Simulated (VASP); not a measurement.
# CdTe (F-43m) in VASP: single point with PBE

Aim: the single point of CdTe with PBE.

Everything below comes from runs of VASP 6.6.1. Logs are shortened: lines on timing, memory, paths and dates and some standing lists are left out, and cuts for length are marked.

**1. The cell of the first run**

Symmetry: F-43m, No. 216, cubic system. Conventional cell: a = 6.410 Å, b = 6.410 Å, c = 6.410 Å, α = 90.00°, β = 90.00°, γ = 90.00°. Within 3.7 Å of Cd (site symmetry -43m) lie 4 Te at 2.78 Å. Within 3.7 Å of Te (site symmetry -43m) lie 4 Cd at 2.78 Å.

**2. Single point, PBE, non-collinear spin, zero start, spin-orbit coupling**

File INCAR:

```
ALGO = Normal
EDIFF = 1E-6
ENCUT = 500
GGA = PE
GGA_COMPAT = F
ISIF = 2
ISMEAR = 0
LASPH = T
LCHARG = T
LORBIT = 11
LORBMOM = T
LREAL = F
LSORBIT = T
LVHAR = T
LWAVE = F
MAGMOM = 0 0 0 0 0 0
NBANDS = 30
NELM = 200
PREC = Accurate
SIGMA = 0.01
```

File KPOINTS:

```
k-points
0
Gamma
  6 6 6
```

File POSCAR:

```
CdTe
1.0
    4.5325540000      0.0000000000      0.0000000000
    2.2662770000      3.9253069080      0.0000000000
    2.2662770000      1.3084356360      3.7008148439
Cd Te
1 1
Direct
    0.0000000000      0.0000000000      0.0000000000
    0.2500000000      0.2500000000      0.2500000000
```

Potentials or basis: VASP PAW PBE potentials, release 64 (Cd, Te).

The run is started by

```console
$ cat potpaw_PBE.64/Cd/POTCAR potpaw_PBE.64/Te/POTCAR > POTCAR
$ mpirun -np 1 vasp_ncl > vasp.out
```

OUTCAR:

```text
EDIFF = 1E-6
   ENCUT = 500
   GGA = PE
   ISIF = 2
   ISMEAR = 0
   LASPH = T
   LORBIT = 11
   LREAL = F
   LSORBIT = T
   NELM = 200
   PREC = Accurate

 ion  position               nearest neighbor table
   1  0.000  0.000  0.000-   2 2.78   2 2.78   2 2.78   2 2.78
   2  0.250  0.250  0.250-   1 2.78   1 2.78   1 2.78   1 2.78

  LATTYP: Found a face centered cubic cell.
 ALAT       =     6.4099993390

  Lattice vectors:

 A1 = (   4.5325540000,   0.0000000000,   0.0000000000)
 A2 = (   2.2662770000,   3.9253069080,   0.0000000000)
 A3 = (   2.2662770000,   1.3084356360,   3.7008148439)

Analysis of symmetry for initial positions (statically):
=====================================================================
 Subroutine PRICEL returns:
 Original cell was already a primitive cell.

 Routine SETGRP: Setting up the symmetry group for a
 face centered cubic supercell.

 Subroutine GETGRP returns: Found 24 space group operations
 (whereof 24 operations were pure point group operations)
 out of a pool of 48 trial point group operations.

The static configuration has the point symmetry T_d .

Analysis of symmetry for dynamics (positions and initial velocities):
=====================================================================
 Subroutine PRICEL returns:
 Original cell was already a primitive cell.

 Routine SETGRP: Setting up the symmetry group for a
 face centered cubic supercell.

 Subroutine GETGRP returns: Found 24 space group operations
 (whereof 24 operations were pure point group operations)
 out of a pool of 48 trial point group operations.

The dynamic configuration has the point symmetry T_d .

Analysis of structural, dynamic, and magnetic symmetry:
=====================================================================
 Subroutine PRICEL returns:
 Original cell was already a primitive cell.

 Routine SETGRP: Setting up the symmetry group for a
 face centered cubic supercell.

 Subroutine GETGRP returns: Found 24 space group operations
 (whereof 24 operations were pure point group operations)
 out of a pool of 48 trial point group operations.

The overall configuration has the point symmetry T_d .

 Subroutine INISYM returns: Found 24 space group operations
 (whereof 24 operations are pure point group operations),
 and found     1 'primitive' translations

----------------------------------------------------------------------------------------
[... 899 lines left out ...]
      2.26628      1.30844      0.92520         0.000000      0.000000      0.000000
 -----------------------------------------------------------------------------------
    total drift:                                0.000000      0.000000      0.000000

  FREE ENERGIE OF THE ION-ELECTRON SYSTEM (eV)
  ---------------------------------------------------
  free  energy   TOTEN  =        -4.8465697555 eV

  energy  without entropy=       -4.8465697555  energy(sigma->0) =       -4.84656976

 orbital moment (x)

 # of ion     p       d       tot
 ----------------------------------------
  1         0.000   0.000   0.000
  2         0.000   0.000   0.000
 ----------------------------------------
            0.000   0.000   0.000

 orbital moment (y)

 # of ion     p       d       tot
 ----------------------------------------
  1        -0.000  -0.000  -0.000
  2         0.000  -0.000   0.000
 ----------------------------------------
            0.000  -0.000  -0.000

 orbital moment (z)

 # of ion     p       d       tot
 ----------------------------------------
  1         0.000   0.000   0.000
  2         0.000  -0.000  -0.000
 ----------------------------------------
            0.000   0.000   0.000

 Spin-Orbit-Coupling matrix elements

 Ion:    1  E_soc:     -0.0618649
 l=   1
     0.0000000    -0.0033146    -0.0033146
    -0.0033146     0.0000000    -0.0033146
    -0.0033146    -0.0033146     0.0000000
 l=   2
     0.0000000    -0.0013965     0.0000000    -0.0013965    -0.0056043
    -0.0013965     0.0000000    -0.0042032    -0.0013919    -0.0013965
     0.0000000    -0.0042032     0.0000000    -0.0042032     0.0000000
    -0.0013965    -0.0013919    -0.0042032     0.0000000    -0.0013965
    -0.0056043    -0.0013965     0.0000000    -0.0013965     0.0000000
 l=   3
     0.0000000     0.0000000     0.0000000     0.0000000     0.0000000     0.0000000     0.0000000
     0.0000000     0.0000000     0.0000000     0.0000000     0.0000000     0.0000000     0.0000000
     0.0000000     0.0000000     0.0000000     0.0000000     0.0000000     0.0000000     0.0000000
     0.0000000     0.0000000     0.0000000     0.0000000     0.0000000     0.0000000     0.0000000
     0.0000000     0.0000000     0.0000000     0.0000000     0.0000000     0.0000000     0.0000000
     0.0000000     0.0000000     0.0000000     0.0000000     0.0000000     0.0000000     0.0000000
     0.0000000     0.0000000     0.0000000     0.0000000     0.0000000     0.0000000     0.0000000

 Ion:    2  E_soc:     -0.1918895
 l=   1
     0.0000000    -0.0319005    -0.0319005
    -0.0319005     0.0000000    -0.0319005
    -0.0319005    -0.0319005     0.0000000
 l=   2
     0.0000000    -0.0000123     0.0000000    -0.0000123    -0.0000754
    -0.0000123     0.0000000    -0.0000566    -0.0000057    -0.0000123
     0.0000000    -0.0000566     0.0000000    -0.0000566     0.0000000
    -0.0000123    -0.0000057    -0.0000566     0.0000000    -0.0000123
    -0.0000754    -0.0000123     0.0000000    -0.0000123     0.0000000
 l=   3
     0.0000000     0.0000000     0.0000000     0.0000000     0.0000000     0.0000000     0.0000000
     0.0000000     0.0000000     0.0000000     0.0000000     0.0000000     0.0000000     0.0000000
     0.0000000     0.0000000     0.0000000     0.0000000     0.0000000     0.0000000     0.0000000
     0.0000000     0.0000000     0.0000000     0.0000000     0.0000000     0.0000000     0.0000000
     0.0000000     0.0000000     0.0000000     0.0000000     0.0000000     0.0000000     0.0000000
     0.0000000     0.0000000     0.0000000     0.0000000     0.0000000     0.0000000     0.0000000
     0.0000000     0.0000000     0.0000000     0.0000000     0.0000000     0.0000000     0.0000000

 total charge

# of ion       s       p       d       tot
------------------------------------------
    1        0.477   0.338   9.530  10.345
    2        1.349   2.080   0.024   3.452
--------------------------------------------------
tot          1.825   2.418   9.554  13.797

 magnetization (x)

# of ion       s       p       d       tot
------------------------------------------
    1        0.000   0.000   0.000   0.000
    2        0.000   0.000   0.000   0.000
--------------------------------------------------
tot          0.000   0.000   0.000   0.000

 magnetization (y)

# of ion       s       p       d       tot
------------------------------------------
    1       -0.000   0.000  -0.000  -0.000
    2        0.000  -0.000   0.000   0.000
--------------------------------------------------
tot         -0.000   0.000  -0.000  -0.000

 magnetization (z)

# of ion       s       p       d       tot
------------------------------------------
    1        0.000   0.000  -0.000   0.000
    2       -0.000   0.000   0.000   0.000
--------------------------------------------------
tot         -0.000   0.000  -0.000   0.000
```

OSZICAR:

```text
N       E                     dE             d eps       ncg     rms          rms(c)
DAV:   1     0.109197074993E+03    0.10920E+03   -0.79198E+03  1320   0.102E+03
DAV:   2     0.507547511359E-01   -0.10915E+03   -0.10489E+03  1458   0.260E+02
DAV:   3    -0.501589707023E+01   -0.50667E+01   -0.50364E+01  1548   0.567E+01
DAV:   4    -0.507835560820E+01   -0.62459E-01   -0.62444E-01  1630   0.555E+00
DAV:   5    -0.507929278415E+01   -0.93718E-03   -0.93716E-03  1544   0.631E-01    0.664E+00
DAV:   6    -0.486001225504E+01    0.21928E+00   -0.35906E-01  1426   0.815E+00    0.512E+00
DAV:   7    -0.484526696672E+01    0.14745E-01   -0.13521E-01  1470   0.239E+00    0.251E+00
DAV:   8    -0.484623227252E+01   -0.96531E-03   -0.95533E-03  1482   0.976E-01    0.103E+00
DAV:   9    -0.484630286728E+01   -0.70595E-04   -0.54381E-04  1608   0.239E-01    0.362E-01
DAV:  10    -0.484652182107E+01   -0.21895E-03   -0.50158E-04  1422   0.196E-01    0.630E-02
DAV:  11    -0.484654561909E+01   -0.23798E-04   -0.30500E-05  1588   0.626E-02    0.279E-02
DAV:  12    -0.484656777460E+01   -0.22156E-04   -0.29372E-05  1392   0.330E-02    0.165E-02
DAV:  13    -0.484656899174E+01   -0.12171E-05   -0.76869E-07  1376   0.930E-03    0.785E-03
DAV:  14    -0.484656975554E+01   -0.76380E-06   -0.71878E-07  1228   0.512E-03
   1 F= -.48465698E+01 E0= -.48465698E+01  d E =-.216161E-41  mag=     0.0000     0.0000     0.0000
```

stdout:

```text
POSCAR found type information on POSCAR CdTe
 POSCAR found :  2 types and       2 ions
 scaLAPACK will be used
 LDA part: xc-table for (Slater+PW92), standard interpolation
 POSCAR, INCAR and KPOINTS ok, starting setup
 FFT: planning ... GRIDC
 FFT: planning ... GRID_SOFT
 FFT: planning ... GRID
 WAVECAR not read
 entering main loop
```

Wall time 2.2 min (1 thread of Intel Xeon (Emerald Rapids), shared host); peak memory 0.41 GiB.

What came out:

- Free energy: -4.8466 eV
- Pressure: 4.4 GPa
- Net moment: 0.00 μB per cell
- Valence electrons inside the program's atomic spheres: Cd 10.35; Te 3.45

Moments on the atoms (μB; x, y, z):
```
Cd  0.00 0.00 0.00
Te  0.00 0.00 0.00
```

Caveat: the cell stands under pressure.
